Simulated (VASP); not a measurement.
# LiCa4B3CN5 (a cell with a defect) in VASP: notebook

The runs below take LiCa4B3CN5 (a cell with a defect) through single point, with PBE.

Everything below comes from runs of VASP 6.6.1. Logs are shortened: lines on timing, memory, paths and dates and some standing lists are left out, and cuts for length are marked.

## (1) The cell of the first run

The cell holds a defect, 14 atoms: a = 6.121 Å, b = 6.140 Å, c = 6.129 Å, α = 109.60°, β = 109.43°, γ = 109.56°.

## (2) Single point, PBE

Contents of INCAR:

```
SYSTEM = LiCa4B3CN5
PREC = Accurate
ENCUT = 520
EDIFF = 1E-6
ISMEAR = 1
SIGMA = 0.15
LREAL = .FALSE.
LASPH = .TRUE.
NELM = 100
ALGO = Normal
ISIF = 2
LWAVE = .FALSE.
LCHARG = .FALSE.
GGA = PE
NBANDS = 54
```

Contents of KPOINTS:

```
regular mesh
0
G
  3 3 3
  0 0 0
```

Contents of POSCAR:

```
LiCa4B3CN5
1.0
   -3.5399390000      3.5346140000      3.5272580000
    3.5407830000     -3.5502570000      3.5437460000
    3.5310650000      3.5413830000     -3.5429020000
B Li Ca N C
3 1 4 5 1
Direct
    1.0102469961      0.5066399808      0.4991716408
    0.4935939744     -0.0193785888      0.5033843720
    0.5097746637      0.5109135840      0.9913533398
    1.0195175703      0.0078553688      0.0108207728
    0.4918444577      0.4936332096      0.5039882588
    0.4927422131     -0.0042366255      0.9940897006
    0.9880368165      0.0027925189      0.4933164234
    0.9911751734      0.4969837859      0.9929839614
    0.0105915528      0.3247139458      0.3008409167
    0.3113811859      0.9911055593      0.3094071302
    0.9916452472      0.6916163240      0.6910409075
    0.7078301360      0.0171574558      0.6899974019
    0.7214216847      0.7091672026      0.0139616750
    0.3026858807      0.3101895847      0.0179732023
```

Potentials or basis: VASP PAW PBE potentials, release 64 (B, Li_sv, Ca_sv, N, C).

Run with:

```bash
> cat potpaw_PBE.64/B/POTCAR potpaw_PBE.64/Li_sv/POTCAR potpaw_PBE.64/Ca_sv/POTCAR potpaw_PBE.64/N/POTCAR potpaw_PBE.64/C/POTCAR > POTCAR
> mpirun -np 1 vasp_std > vasp.out
```

OUTCAR:

```text
SYSTEM = LiCa4B3CN5
   PREC = Accurate
   ENCUT = 520
   EDIFF = 1E-6
   ISMEAR = 1
   LREAL = .FALSE.
   LASPH = .TRUE.
   NELM = 100
   ISIF = 2
   GGA = PE

 ion  position               nearest neighbor table
   1  0.010  0.507  0.499-   9 1.35  11 1.40
   2  0.494  0.981  0.503-  12 1.31  10 1.37
   3  0.510  0.511  0.991-  13 1.38  14 1.54
   4  0.020  0.008  0.011-  14 2.05  13 2.12  10 2.15  11 2.15   9 2.18
   5  0.492  0.494  0.504-   9 2.44  14 2.46
   6  0.493  0.996  0.994-  14 2.56
   7  0.988  0.003  0.493-  12 2.41  13 2.41
   8  0.991  0.497  0.993-  12 2.43  13 2.43   9 2.44  14 2.52
   9  0.011  0.325  0.301-   1 1.35   4 2.18   5 2.44   8 2.44
  10  0.311  0.991  0.309-   2 1.37   4 2.15
  11  0.992  0.692  0.691-   1 1.40   4 2.15
  12  0.708  0.017  0.690-   2 1.31   7 2.41   8 2.43
  13  0.721  0.709  0.014-   3 1.38   4 2.12   7 2.41   8 2.43
  14  0.303  0.310  0.018-   3 1.54   4 2.05   5 2.46   8 2.52   6 2.56

  LATTYP: Found a triclinic cell.
 ALAT       =    17.3396765556
 B/A-ratio  =     0.3534542255
 C/A-ratio  =     0.5756347827
 COS(alpha) =     0.0003495947
 COS(beta)  =     0.2878602330
 COS(gamma) =     0.9431372342

  Lattice vectors:

 A1 = (   7.0612860000,   7.0984090000, -14.1568080000)
 A2 = (   3.5310650000,   3.5413830000,  -3.5429020000)
 A3 = (   0.0080300000,  -7.0603540000,  -7.0553600000)

Analysis of symmetry for initial positions (statically):
=====================================================================
 Subroutine PRICEL returns:
 Original cell was already a primitive cell.

 Routine SETGRP: Setting up the symmetry group for a
 triclinic supercell.

 Subroutine GETGRP returns: Found  1 space group operations
 (whereof  1 operations were pure point group operations)
 out of a pool of  2 trial point group operations.

The static configuration has the point symmetry C_1 .

Analysis of symmetry for dynamics (positions and initial velocities):
=====================================================================
 Subroutine PRICEL returns:
 Original cell was already a primitive cell.

 Routine SETGRP: Setting up the symmetry group for a
 triclinic supercell.

 Subroutine GETGRP returns: Found  1 space group operations
 (whereof  1 operations were pure point group operations)
 out of a pool of  2 trial point group operations.

[... 125 lines left out ...]
   NUPDOWN=      -1.0000    fix difference up-down
   EMIN   =  10.00;   EMAX   =-10.00  energy-range for DOS
   EFERMI =   0.00;   METHOD = LEGACY
   ISMEAR =     1;   SIGMA  =   0.15  broadening in eV -4-tet -1-fermi 0-gaus
   EFERMI_NEDOS =   21; number of points for ismear=-14 and -15
   IALGO  =     38    algorithm
   IMIX   =      4    mixing-type and parameters
     AMIX     =   0.40;   BMIX     =  1.00
     AMIX_MAG =   1.60;   BMIX_MAG =  1.00
  volume/ion in A,a.u.               =      12.64        85.28
  Fermi-wavevector in a.u.,A,eV,Ry     =   1.261770  2.384400 21.661342  1.592064
  Thomas-Fermi vector in A             =   2.395212
   LORBIT       =      0    0 simple, 1 ext, 2 COOP (PROOUT), +10 PAW based schemes
   GGA     = PE    functional components
   LHFCALC =     F    Hartree Fock is set to
   AEXX    =    0.0000 exact exchange contribution
   IVDW    =     0    specifies the selected vdW correction
   LEPSILON=     F    determine dielectric tensor
   LRPA    =     F    only Hartree local field effects (RPA)
 non-spin polarized calculation
 Methfessel and Paxton  Order N= 1 SIGMA  =   0.15
  energy-cutoff  :      520.00
  volume of cell :      176.92
 maximum number of plane-waves:      4777
 NGX is ok and might be reduce to    48
   NGX = 23   NGY = 23   NGZ = 23

 number of electron      80.9999996 magnetization

 Free energy of the ion-electron system (eV)
  ---------------------------------------------------
  ext. energy  EPLUGINS =         0.00000000
  ---------------------------------------------------
  free energy    TOTEN  =       -91.85467602 eV

  energy without entropy =      -91.85080436  energy(sigma->0) =      -91.85338547

 E-fermi :   3.0531     XC(G=0): -10.1507

 val. band max:        3.0508761438   @ k =   0.3333   0.0000   0.3333
 cond. band min:       3.0768631638   @ k =   0.3333  -0.3333   0.3333
 fundamental gap:      0.0259870200
 Fermi energy:         3.0531139536

 k-point     1 :       0.0000    0.0000    0.0000
  band No.  band energies     occupation
      1     -40.1145      2.00000
      2     -36.2218      2.00000
      3     -36.0009      2.00000
      4     -35.9570      2.00000
      5     -35.6095      2.00000
      6     -17.4200      2.00000
[... 759 lines left out ...]
     51       9.4683      0.00000
     52       9.7340      0.00000
 [bands above 52 left out]

------------------------ aborting loop because EDIFF is reached ----------------------------------------

  FORCE on cell =-STRESS in cart. coord.  units (eV):
  Direction    XX          YY          ZZ          XY          YZ          ZX
  --------------------------------------------------------------------------------------
  -------------------------------------------------------------------------------------
  Total        1.6520542      6.7119758     -2.4560904      0.4095791      1.2536636     -0.3377162
  in kB       14.9611866     60.7843994    -22.2426281      3.7091939     11.3533175     -3.0583951
  external PRESSURE =      17.8343193 kB  Pullay stress =       0.0000000 kB

 VOLUME and BASIS-vectors are now :
 -----------------------------------------------------------------------------
  energy-cutoff  :      520.00
  volume of cell :      176.92
      direct lattice vectors                 reciprocal lattice vectors
    -3.539939000  3.534614000  3.527258000     0.000160815  0.141636400  0.141735952
     3.540783000 -3.550257000  3.543746000     0.141389493  0.000489946  0.141406840
     3.531065000  3.541383000 -3.542902000     0.141583279  0.141501055  0.000296140

 POSITION                                       TOTAL-FORCE (eV/Angst)
 -----------------------------------------------------------------------------------
      3.52024      0.00528      0.06303         1.859375     -0.563042     -0.367114
      3.50236      0.04588      3.43267         0.125640     -2.800534      1.076671
      3.50500      3.49874      0.09639         0.666291      0.803529     -1.482431
     -0.00307      0.07942      0.05834        -0.028812     -0.246133     -0.379377
      1.78636      1.77077      1.69859        -0.179269      0.345327      0.473189
      5.29170      1.72689      1.74480         0.166459      0.209414      0.128294
     -1.74577      5.22944      1.74718        -0.148620      0.414767      0.035175
      1.75730      5.25554      1.73927         0.092171      0.114165      0.284267
      2.17454     -0.04999      0.12221         1.000328      0.379796     -0.688843
      3.49956     -1.32234      3.51435         0.163448      1.059050     -0.416997
      1.37861      3.49691      3.50041        -2.744119      0.252839      0.426827
     -0.00850      4.88454      0.11291         0.014085      1.415599     -1.034616
      0.00652      0.08166      5.00828        -0.000493     -1.024483     -2.125776
      0.09029      0.03228      2.10321        -0.986484     -0.360294      4.070732
 -----------------------------------------------------------------------------------
    total drift:                                0.000023     -0.000036     -0.000329

  FREE ENERGIE OF THE ION-ELECTRON SYSTEM (eV)
  ---------------------------------------------------
  free  energy   TOTEN  =       -91.8546760177 eV

  energy  without entropy=      -91.8508043598  energy(sigma->0) =      -91.85338547
```

stdout:

```text
POSCAR found type information on POSCAR B LiCaN C
 POSCAR found :  5 types and      14 ions
 scaLAPACK will be used
 LDA part: xc-table for (Slater+PW92), standard interpolation
 POSCAR, INCAR and KPOINTS ok, starting setup
 FFT: planning ... GRIDC
 FFT: planning ... GRID_SOFT
 FFT: planning ... GRID
 WAVECAR not read
 entering main loop
```

Run time: 2.8 min. Hardware: 1 thread of Intel Xeon Platinum 8259CL at 2.50GHz (Skylake/Cascade Lake), shared host; peak memory 0.4 GiB.

What came out:

- Free energy: -91.8547 eV
- Largest force: 4.204 eV/Å
- Band gap on the k mesh: zero (an odd number of electrons rules out a gap without spin polarisation)

Forces in eV/Å, atoms in the order of the input:
```
B    1.859 -0.563 -0.367
B    0.126 -2.801  1.077
B    0.666  0.804 -1.482
Li  -0.029 -0.246 -0.379
Ca  -0.179  0.345  0.473
Ca   0.166  0.209  0.128
Ca  -0.149  0.415  0.035
Ca   0.092  0.114  0.284
N    1.000  0.380 -0.689
N    0.163  1.059 -0.417
N   -2.744  0.253  0.427
N    0.014  1.416 -1.035
N    0.000 -1.024 -2.126
C   -0.986 -0.360  4.071
```

Levels at points of the mesh, in eV from the Fermi level:
| k point | band 37 | band 38 | band 39 | band 40 | band 41 | band 42 | band 43 | band 44 | band 45 | band 46 |
| --- | --- | --- | --- | --- | --- | --- | --- | --- | --- | --- |
| (0.00, 0.00, 0.00) | -1.54 | -1.20 | -0.80 | -0.23 | -0.16 | 2.37 | 3.17 | 3.38 | 4.76 | 4.86 |

Caveat: the k points lie up to 0.42 Å⁻¹ apart, too coarse for converged energies and pressures of a metal; the cutoff is under 1.25 times the usual one of these potentials, so pressure, stress and relaxed cells hold a basis-set (Pulay) error.

## (3) Single point, PBE

Contents of INCAR:

```
SYSTEM = LiCa4B3CN5
PREC = Accurate ; ENCUT = 520
EDIFF = 1E-6 ; ISMEAR = 1
SIGMA = 0.15 ; LREAL = .FALSE.
LASPH = .TRUE. ; NELM = 100
ALGO = Normal ; ISIF = 2
LWAVE = .FALSE. ; LCHARG = .TRUE.
GGA = PE ; LELF = .TRUE.
LVHAR = .TRUE. ; NBANDS = 54
```

Contents of KPOINTS:

```
Automatic mesh
0
G
  3 3 3
  0 0 0
```

Contents of POSCAR:

```
LiCa4B3CN5
1.0
   -3.5399390000      3.5346140000      3.5272580000
    3.5407830000     -3.5502570000      3.5437460000
    3.5310650000      3.5413830000     -3.5429020000
B Li Ca N C
3 1 4 5 1
Direct
    1.0128255564      0.5140722391      0.4998770746
    0.4874490701     -0.0236646683      0.4937593698
    0.5036874143      0.5053804017      0.9977064673
    1.0229083798      0.0069581964      0.0123378651
    0.4913169349      0.4930150979      0.5044663584
    0.4918972568     -0.0069163521      0.9930855380
    0.9843795088      0.0016593949      0.4926176257
    0.9908822545      0.4983562768      0.9926600910
    0.0103460702      0.3231717994      0.2978614791
    0.3114338016      0.9886504223      0.3143782548
    0.9922415495      0.6882676104      0.6882850653
    0.7121119066      0.0180057857      0.6951271445
    0.7292533701      0.7190666531      0.0158735295
    0.3125788518      0.3190957436      0.0172540817
```

Potentials or basis: VASP PAW PBE potentials, release 64 (B, Li_sv, Ca_sv, N, C).

Run with:

```bash
> cat potpaw_PBE.64/B/POTCAR potpaw_PBE.64/Li_sv/POTCAR potpaw_PBE.64/Ca_sv/POTCAR potpaw_PBE.64/N/POTCAR potpaw_PBE.64/C/POTCAR > POTCAR
> mpirun -np 1 vasp_std > vasp.out
```

Run time: 2.8 min. Hardware: 1 thread of Intel Xeon Platinum 8259CL at 2.50GHz (Skylake/Cascade Lake), shared host; peak memory 0.39 GiB.

The run converged. Its results:

```yaml
Free_energy: -91.7580 eV
Largest_force: 4.845 eV/Å
Band_gap_on_the_k_mesh: zero (an odd number of electrons rules out a gap without spin polarisation)
```

Forces on the atoms (eV/Å):
```
B   -0.652 -0.408 -0.612
B    0.476  2.932  1.250
B    0.340  0.593  4.218
Li   0.040 -0.352 -0.192
Ca  -0.078  0.348  0.486
Ca   0.087  0.256  0.390
Ca  -0.077  0.429  0.133
Ca  -0.014  0.130  0.080
N    2.194  0.440 -0.518
N    0.034 -1.832 -0.081
N   -1.334  0.204  0.516
N   -0.225 -1.569 -1.404
N   -0.078 -1.104 -4.717
C   -0.712 -0.065  0.450
```

Levels at points of the mesh, in eV from the Fermi level:
| k point | band 38 | band 39 | band 40 | band 41 | band 42 | band 43 | band 44 | band 45 |
| --- | --- | --- | --- | --- | --- | --- | --- | --- |
| (0.00, 0.00, 0.00) | -1.13 | -0.70 | -0.26 | -0.22 | 2.49 | 3.33 | 3.50 | 4.85 |

Caveat: the k points lie up to 0.42 Å⁻¹ apart, too coarse for converged energies and pressures of a metal; the cutoff is under 1.25 times the usual one of these potentials, so pressure, stress and relaxed cells hold a basis-set (Pulay) error.
